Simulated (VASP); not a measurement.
# Co14NiW5 in VASP: a series of runs

The runs below take Co14NiW5 through single point, with PBE.

Program: VASP 6.6.1. These are calculated values, not measurements. Logs are shortened: lines on timing, memory, paths and dates and some standing lists are left out, and cuts for length are marked.

## Step 1: The cell of the first run

The cell holds a disordered packing, 20 atoms: a = 6.412 Å, b = 6.156 Å, c = 6.644 Å, α = 89.00°, β = 94.63°, γ = 91.19°.

## Step 2: Single point, PBE

INCAR

```
SYSTEM = Co14NiW5
ALGO = Normal
EDIFF = 1E-6
ENCUT = 520
GGA = PE
ISIF = 2
ISMEAR = -1
ISYM = 0
LASPH = .True.
LCHARG = .False.
LREAL = Auto
LWAVE = .False.
NBANDS = 119
NELM = 60
PREC = Accurate
SIGMA = 0.2809
```

KPOINTS

```
Automatic mesh
0
Gamma
  1 1 1
  0.25 0.25 0.25
```

POSCAR

```
Co14NiW5
1.0
    6.4067140000     -0.0639040000     -0.2633820000
   -0.0639040000      6.1558140000      0.0545630000
   -0.2633820000      0.0545630000      6.6380590000
Co W Ni
14 5 1
Direct
    0.7521802822      0.9713740960      0.5623970294
    0.4840406079      0.2816011911      0.5876798591
    0.2828761738      0.5134962914      0.8117269814
    0.3449127619      0.3404697701      0.2475986973
    0.5824377788      0.6505111663      0.6173846581
    0.5683806328      0.0739170911      0.1782147597
    0.3075990209      0.6991595099      0.1268608497
    0.9008350662      0.2100149470      0.8768398557
   -0.0051224691      0.6189262975      0.0375801659
    0.5836350115      0.4421398801      0.9730357140
    0.2969329019      0.9586745300      0.4416932153
    0.7864254245      0.7291237714      0.2652605409
    0.8971676390      0.4979992046      0.7020348081
    0.2858629388      0.1006991257      0.9396238729
    0.1491480981      0.5834696969      0.4470471063
    0.0528757611      0.8582942960      0.7632998459
    0.5804735595      0.8622320736      0.8634113253
    0.9795503439      1.0724227286      0.1916562247
    0.7865175593      0.3223173037      0.3592223222
    0.1113399335      0.1596928267      0.5850251730
```

Potentials or basis: VASP PAW PBE potentials, release 64 (Co, W_sv, Ni).

Run with:

```bash
$ cat potpaw_PBE.64/Co/POTCAR potpaw_PBE.64/W_sv/POTCAR potpaw_PBE.64/Ni/POTCAR > POTCAR
$ mpirun -np 1 vasp_std > vasp.out
```

OUTCAR:

```text
SYSTEM = Co14NiW5
   EDIFF = 1E-6
   ENCUT = 520
   GGA = PE
   ISIF = 2
   ISMEAR = -1
   ISYM = 0
   LASPH = .True.
   LREAL = Auto
   NELM = 60
   PREC = Accurate

 ion  position               nearest neighbor table
   1  0.752  0.971  0.562-   5 2.27  16 2.36  17 2.44  12 2.52  19 2.54  20 2.55   2 2.61   8 2.68
                             6 2.79  11 2.96  18 3.01
   2  0.484  0.282  0.588-   5 2.35   4 2.39  11 2.47  20 2.49   3 2.53  19 2.56   1 2.61  10 2.78
                            14 2.94  15 2.95  13 2.99   6 3.12  17 3.18
   3  0.283  0.513  0.812-  10 2.18   7 2.40  13 2.52   5 2.52   2 2.53  15 2.54   9 2.57  16 2.61
                            14 2.67  20 2.82  17 2.85   4 3.07   8 3.10
   4  0.345  0.340  0.248-   6 2.28   7 2.35   2 2.39  15 2.45  10 2.54  14 2.54  11 2.69  18 2.84
                            19 2.87  20 2.98   3 3.07   9 3.08
   5  0.582  0.651  0.617-  17 2.11  13 2.27   1 2.27   2 2.35   3 2.52  10 2.67  12 2.80  11 2.83
                            15 2.94  19 3.05
   6  0.568  0.074  0.178-   4 2.28  14 2.32  19 2.33  17 2.49  12 2.60  10 2.63  18 2.63  11 2.64
                             1 2.79   7 2.83   2 3.12
   7  0.308  0.699  0.127-   9 2.10   4 2.35   3 2.40  15 2.52  11 2.66  10 2.67  17 2.74  14 2.75
                             6 2.83  16 2.97  18 3.20
   8  0.901  0.210  0.877-  13 2.10  18 2.27  20 2.48  16 2.54  14 2.57  10 2.64   1 2.68   9 2.79
                            17 2.93   3 3.10
   9  0.995  0.619  0.038-   7 2.10  12 2.22  16 2.37  13 2.39   3 2.57   8 2.79  15 2.82  10 2.84
                            18 3.00   4 3.08  19 3.15  17 3.20
  10  0.584  0.442  0.973-   3 2.18   4 2.54   6 2.63   8 2.64   5 2.67   7 2.67  17 2.67   2 2.78
                            14 2.81  13 2.82   9 2.84  12 2.86  19 2.87
  11  0.297  0.959  0.442-  20 2.03   2 2.47  15 2.48  18 2.62   6 2.64   7 2.66   4 2.69  16 2.80
                             5 2.83   1 2.96  17 3.27
  12  0.786  0.729  0.265-   9 2.22  18 2.49   1 2.52  19 2.57   6 2.60  15 2.70   5 2.80  10 2.86
                            17 2.99
  13  0.897  0.498  0.702-   8 2.10   5 2.27   9 2.39  16 2.44  15 2.48   3 2.52  19 2.58  20 2.68
                            10 2.82   2 2.99  17 3.31
  14  0.286  0.101  0.940-   6 2.32  16 2.35  17 2.51   4 2.54  20 2.55   8 2.57   3 2.67  18 2.68
                             7 2.75  10 2.81   2 2.94
  15  0.149  0.583  0.447-   4 2.45  13 2.48  11 2.48   7 2.52   3 2.54  12 2.70  20 2.76   9 2.82
                            19 2.83  16 2.83   5 2.94   2 2.95
  16  0.053  0.858  0.763-  20 2.23  14 2.35   1 2.36   9 2.37  13 2.44   8 2.54   3 2.61  11 2.80
                            15 2.83   7 2.97  17 3.15  18 3.23  17 3.39
  17  0.580  0.862  0.863-   5 2.11   1 2.44   6 2.49  14 2.51  10 2.67   7 2.74   3 2.85   8 2.93
                            12 2.99  16 3.15   2 3.18   9 3.20  11 3.27  13 3.31  16 3.39  18 3.47
  18  0.980  0.072  0.192-   8 2.27  19 2.35  12 2.49  11 2.62   6 2.63  14 2.68  20 2.74   4 2.84
                             9 3.00   1 3.01   7 3.20  16 3.23  17 3.47
  19  0.787  0.322  0.359-   6 2.33  18 2.35   1 2.54   2 2.56  12 2.57  13 2.58  20 2.67  15 2.83
                             4 2.87  10 2.87   5 3.05   9 3.15
  20  0.111  0.160  0.585-  11 2.03  16 2.23   8 2.48   2 2.49  14 2.55   1 2.55  19 2.67  13 2.68
                            18 2.74  15 2.76   3 2.82   4 2.98

IMPORTANT INFORMATION: All symmetrisations will be switched off!
NOSYMM: (Re-)initialisation of all symmetry stuff for point group C_1.

----------------------------------------------------------------------------------------

                                     Primitive cell

  volume of cell :     261.3240

  direct lattice vectors                    reciprocal lattice vectors
     6.406714000 -0.063904000 -0.263382000     0.156356410  0.001568274  0.006190950
    -0.063904000  6.155814000  0.054563000     0.001568274  0.162475619 -0.001273279
    -0.263382000  0.054563000  6.638059000     0.006190950 -0.001273279  0.150902554

  length of vectors
     6.412444002  6.156387483  6.643506189     0.156486787  0.162488177  0.151034864

  position of ions in fractional coordinates (direct lattice)
     0.752180282  0.971374096  0.562397029
     0.484040608  0.281601191  0.587679859
     0.282876174  0.513496291  0.811726981
     0.344912762  0.340469770  0.247598697
     0.582437779  0.650511166  0.617384658
     0.568380633  0.073917091  0.178214760
[... 12 lines left out ...]
     0.786517559  0.322317304  0.359222322
     0.111339933  0.159692827  0.585025173

  ion indices of the primitive-cell ions
   primitive index   ion index
                 1           1
                 2           2
                 3           3
                 4           4
                 5           5
                 6           6
[... 12 lines left out ...]
                19          19
                20          20

----------------------------------------------------------------------------------------

 KPOINTS: Automatic mesh

Automatic generation of k-mesh.
 Grid dimensions read from file:
 generate k-points for:    1    1    1

 Generating k-lattice:

  Cartesian coordinates                     Fractional coordinates (reciprocal lattice)
     0.156356410  0.001568274  0.006190950     1.000000000 -0.000000000 -0.000000000
     0.001568274  0.162475619 -0.001273279    -0.000000000  1.000000000  0.000000000
     0.006190950 -0.001273279  0.150902554    -0.000000000  0.000000000  1.000000000

  Length of vectors
     0.156486787  0.162488177  0.151034864

  Shift w.r.t. Gamma in fractional coordinates (k-lattice)
     0.250000000  0.250000000  0.250000000

 Subroutine IBZKPT returns following result:
 ===========================================

 Found      1 irreducible k-points:

 Following reciprocal coordinates:
            Coordinates               Weight
  0.250000  0.250000  0.250000      2.000000
   k-points           NKPTS =      1   k-points in BZ     NKDIM =      1   number of bands    NBANDS=    119
   number of dos      NEDOS =    301   number of ions     NIONS =     20
   total plane-waves  NPLWV = 115200
   dimension x,y,z NGX =    48 NGY =   48 NGZ =   50
   dimension x,y,z NGXF=    96 NGYF=   96 NGZF=  100
   ions per type =              14   5   1
   NGX,Y,Z   is equivalent  to a cutoff of  12.44, 12.96, 12.51 a.u.
   NGXF,Y,Z  is equivalent  to a cutoff of  24.89, 25.92, 25.02 a.u.
 SYSTEM =  Co14NiW5
   PREC   = accura    normal or accurate (medium, high low for compatibility)
   ISTART =      0    job   : 0-new  1-cont  2-samecut
   ICHARG =      2    charge: 1-file 2-atom 10-const
   ISPIN  =      1    spin polarized calculation?
   LNONCOLLINEAR =      F non collinear calculations
   LSORBIT =      F    spin-orbit coupling
   LASPH  =      T    aspherical Exc in radial PAW
   ENCUT  =  520.0 eV  38.22 Ry    6.18 a.u.  11.92 11.45 12.35*2*pi/ulx,y,z
   NELM   =     60;   NELMIN=  2; NELMDL= -5     # of ELM steps
   EDIFF  = 0.1E-05   stopping-criterion for ELM
   LREAL  =      T    real-space projection
   EDIFFG = 0.1E-04   stopping-criterion for IOM
   NSW    =      0    number of steps for IOM
   IBRION =     -1    ionic relax: 0-MD 1-quasi-New 2-CG
   NFREE  =      0    steps in history (QN), initial steepest desc. (CG)
   ISIF   =      2    stress and relaxation
   ISYM   =      0    0-nonsym 1-usesym 2-fastsym
   POTIM  = 0.5000    time-step for ionic-motion
   TEBEG  =    0.0;   TEEND  =   0.0 temperature during run
   PSTRESS=    0.0 pullay stress
   NELECT =     206.0000    total number of electrons
   NUPDOWN=      -1.0000    fix difference up-down
   EMIN   =  10.00;   EMAX   =-10.00  energy-range for DOS
   EFERMI =   0.00;   METHOD = LEGACY
   ISMEAR =    -1;   SIGMA  =   0.28  broadening in eV -4-tet -1-fermi 0-gaus
   EFERMI_NEDOS =   21; number of points for ismear=-14 and -15
   IALGO  =     38    algorithm
   IMIX   =      4    mixing-type and parameters
     AMIX     =   0.40;   BMIX     =  1.00
     AMIX_MAG =   1.60;   BMIX_MAG =  1.00
  volume/ion in A,a.u.               =      13.07        88.18
  Fermi-wavevector in a.u.,A,eV,Ry     =   1.512298  2.857830 31.117155  2.287046
  Thomas-Fermi vector in A             =   2.622241
   LORBIT       =      0    0 simple, 1 ext, 2 COOP (PROOUT), +10 PAW based schemes
   GGA     = PE    functional components
   LHFCALC =     F    Hartree Fock is set to
   AEXX    =    0.0000 exact exchange contribution
   IVDW    =     0    specifies the selected vdW correction
   LEPSILON=     F    determine dielectric tensor
   LRPA    =     F    only Hartree local field effects (RPA)
 non-spin polarized calculation
  energy-cutoff  :      520.00
  volume of cell :      261.32
 maximum number of plane-waves:      7033
 NGX is ok and might be reduce to    48
   NGX = 23   NGY = 23   NGZ = 25

 number of electron     206.0000034 magnetization

 Free energy of the ion-electron system (eV)
  ---------------------------------------------------
  ext. energy  EPLUGINS =         0.00000000
  ---------------------------------------------------
  free energy    TOTEN  =      -161.22855381 eV

  energy without entropy =     -153.27894031  energy(sigma->0) =     -157.25374706

 E-fermi :   9.4964     XC(G=0): -12.9398

 val. band max:        9.4710147162   @ k =   0.2500   0.2500   0.2500
 cond. band min:       9.5192918837   @ k =   0.2500   0.2500   0.2500
 fundamental gap:      0.0482771675
 Fermi energy:         9.4964492140

 k-point     1 :       0.2500    0.2500    0.2500
  band No.  band energies     occupation
      1     -64.9281      2.00000
      2     -64.7067      2.00000
      3     -64.6181      2.00000
      4     -64.5204      2.00000
      5     -64.2460      2.00000
      6     -29.4192      2.00000
[... 107 lines left out ...]
    114      10.3360      0.09587
    115      10.3893      0.07996
 [bands above 115 left out]

------------------------ aborting loop because EDIFF is reached ----------------------------------------

  FORCE on cell =-STRESS in cart. coord.  units (eV):
  Direction    XX          YY          ZZ          XY          YZ          ZX
  --------------------------------------------------------------------------------------
  -------------------------------------------------------------------------------------
  Total       -3.8793714      8.7339831      2.0501654     -2.6569267      6.5553552     -3.5354158
  in kB      -23.7844263     53.5480505     12.5695640    -16.2896180     40.1908833    -21.6756346
  external PRESSURE =      14.1110628 kB  Pullay stress =       0.0000000 kB

 VOLUME and BASIS-vectors are now :
 -----------------------------------------------------------------------------
  energy-cutoff  :      520.00
  volume of cell :      261.32
      direct lattice vectors                 reciprocal lattice vectors
     6.406714000 -0.063904000 -0.263382000     0.156356410  0.001568274  0.006190950
    -0.063904000  6.155814000  0.054563000     0.001568274  0.162475619 -0.001273279
    -0.263382000  0.054563000  6.638059000     0.006190950 -0.001273279  0.150902554

 POSITION                                       TOTAL-FORCE (eV/Angst)
 -----------------------------------------------------------------------------------
      4.60880      5.96222      3.58812        -0.020517      1.283952     -1.186046
      2.92833      1.73462      3.78893         0.386145     -0.714252      1.010452
      1.56570      3.18720      5.34181        -1.173501     -0.112787     -0.679993
      2.12279      2.08734      1.57131        -0.527333     -0.064552     -0.230705
      3.52733      4.00089      3.98033        -1.231685     -2.227612     -3.115077
      3.58979      0.42842      1.03733         0.122769     -1.753468      0.426768
[... 12 lines left out ...]
      4.92378      1.95346      2.19497        -2.558087      3.591481      1.232680
      0.54903      1.00784      3.86282        -1.319062      4.759950     -0.314875
 -----------------------------------------------------------------------------------
    total drift:                               -0.002412      0.002285     -0.001229

  FREE ENERGIE OF THE ION-ELECTRON SYSTEM (eV)
  ---------------------------------------------------
  free  energy   TOTEN  =      -161.2285538133 eV

  energy  without entropy=     -153.2789403114  energy(sigma->0) =     -157.25374706
```

It took 2.7 min on 1 thread of Intel Xeon Platinum 8488C (Sapphire Rapids), shared host; peak memory 0.35 GiB.

What came out:

```
Free energy   : -161.2286 eV
Pressure      : 1.4 GPa
Largest force : 4.980 eV/Å
```

Forces in eV/Å, atoms in the order of the input:
```
Co  -0.021  1.284 -1.186
Co   0.386 -0.714  1.010
Co  -1.174 -0.113 -0.680
Co  -0.527 -0.065 -0.231
Co  -1.232 -2.228 -3.115
Co   0.123 -1.753  0.427
Co   2.330  1.776  0.362
Co  -1.183 -0.896 -0.093
Co  -1.744 -1.885  0.378
Co   1.489 -0.259  0.857
Co   3.032 -2.433 -1.663
Co  -1.570  0.032  0.651
Co  -0.520  0.736 -1.244
Co   0.504  1.408 -0.372
W    0.346  0.697 -0.545
W    0.081 -2.074  1.744
W    0.200  1.797  3.141
W    3.356 -3.662 -0.359
W   -2.558  3.591  1.233
Ni  -1.319  4.760 -0.315
```

Stress tensor (GPa, compression positive):
```
-2.38 -1.63 -2.17
-1.63  5.35  4.02
-2.17  4.02  1.26
```

Caveat: the k points lie up to 1.02 Å⁻¹ apart, too coarse for converged energies, forces and pressures; the atoms stand as in a frame of molecular dynamics; so wide a smearing shifts energies and pressures; spin-orbit coupling is left out, which moves the levels of the heavy elements; the run has no spin polarisation. Spin polarisation is off, so any magnetic state and its effect on volume and gap are missing.

## Step 3: Single point, PBE

INCAR

```
ALGO = Normal ; EDIFF = 1E-7
ENCUT = 520 ; GGA = PE
ISIF = 2 ; ISMEAR = -1
ISYM = 0 ; LASPH = True
LCHARG = False ; LREAL = Auto
LWAVE = False ; NBANDS = 119
NELM = 100 ; PREC = Accurate
SIGMA = 0.2809
```

KPOINTS is that of step 2.

POSCAR

```
Co14NiW5
1.0
    6.4067140000     -0.0639040000     -0.2633820000
   -0.0639040000      6.1558140000      0.0545630000
   -0.2633820000      0.0545630000      6.6380590000
Co W Ni
14 5 1
Direct
    0.7606318146      1.0235723590      0.5531286405
    0.5227186522      0.2683215274      0.6255594077
    0.2518914093      0.4622198057      0.8332517930
    0.3253719412      0.3900819642      0.1459331817
    0.5537091078      0.6328767173      0.5474198647
    0.5712923264      0.0335090745      0.2096885189
    0.3193517811      0.7686520298      0.1053814903
    0.9268759222      0.1737581695      0.9270037623
   -0.0314629091      0.5811109694      0.0748374002
    0.6092502033      0.3763925551      1.0113440435
    0.3518974311      0.9717204423      0.4328821824
    0.6699489676      0.7067420175      0.2155492342
    0.8545542640      0.5233749706      0.6788201645
    0.1960470415      0.1283192133      0.7804186104
    0.1597085611      0.6181507670      0.3983444859
    0.0657880161      0.8404159184      0.7532218026
    0.6416335646      0.9234055728      0.8670160891
    1.0128087063      0.9713371533      0.2237904956
    0.7690371658      0.3722974260      0.3538999702
    0.0501983776      0.2242578664      0.4789722669
```

Potentials or basis: VASP PAW PBE potentials, release 64 (Co, W_sv, Ni).

Run with:

```bash
$ cat potpaw_PBE.64/Co/POTCAR potpaw_PBE.64/W_sv/POTCAR potpaw_PBE.64/Ni/POTCAR > POTCAR
$ mpirun -np 1 vasp_std > vasp.out
```

Run time: 2.8 min. Hardware: 1 thread of Intel Xeon Platinum 8488C (Sapphire Rapids), shared host; peak memory 0.35 GiB.

The run converged. Its results:

| Property | Result |
| --- | --- |
| Free energy | -158.5529 eV |
| Pressure | 7.1 GPa |
| Largest force | 8.153 eV/Å |

Forces on the atoms (eV/Å):
```
Co  -0.398 -1.695 -0.685
Co  -1.119  0.096  0.623
Co   0.044  3.250 -1.704
Co  -1.596 -1.635  3.227
Co  -1.633  1.617  0.140
Co   0.535  3.260 -0.326
Co  -0.525  0.656 -1.637
Co  -2.453  2.149  1.190
Co  -0.205 -0.592 -1.463
Co   1.841  0.044 -2.842
Co  -0.423  0.157  1.638
Co   0.686 -0.381 -0.369
Co   1.218 -0.694  1.674
Co   7.238  3.710  0.567
W    0.054 -1.222  2.093
W   -2.417 -7.026 -0.542
W   -0.828 -1.450 -0.002
W   -1.402 -0.606 -1.466
W   -3.381  0.314 -1.737
Ni   4.762  0.046  1.618
```

Stress tensor (GPa, compression positive):
```
 5.24  0.67  0.97
 0.67 13.52  0.63
 0.97  0.63  2.60
```

Levels at points of the mesh, in eV from the Fermi level:
```
           k point  band 101  band 102  band 103  band 104  band 105  band 106  band 107  band 108
(0.25, 0.25, 0.25)     -0.19     -0.11     -0.07     -0.02      0.02      0.11      0.13      0.22
```

Caveat: the k points lie up to 1.02 Å⁻¹ apart, too coarse for converged energies, forces and pressures; atoms lie so close that the PAW spheres overlap strongly, which falsifies energies and pressures; the atoms stand as in a frame of molecular dynamics; so wide a smearing shifts energies and pressures; spin-orbit coupling is left out, which moves the levels of the heavy elements; the run has no spin polarisation.

(Part 1 of 2 ends here.)
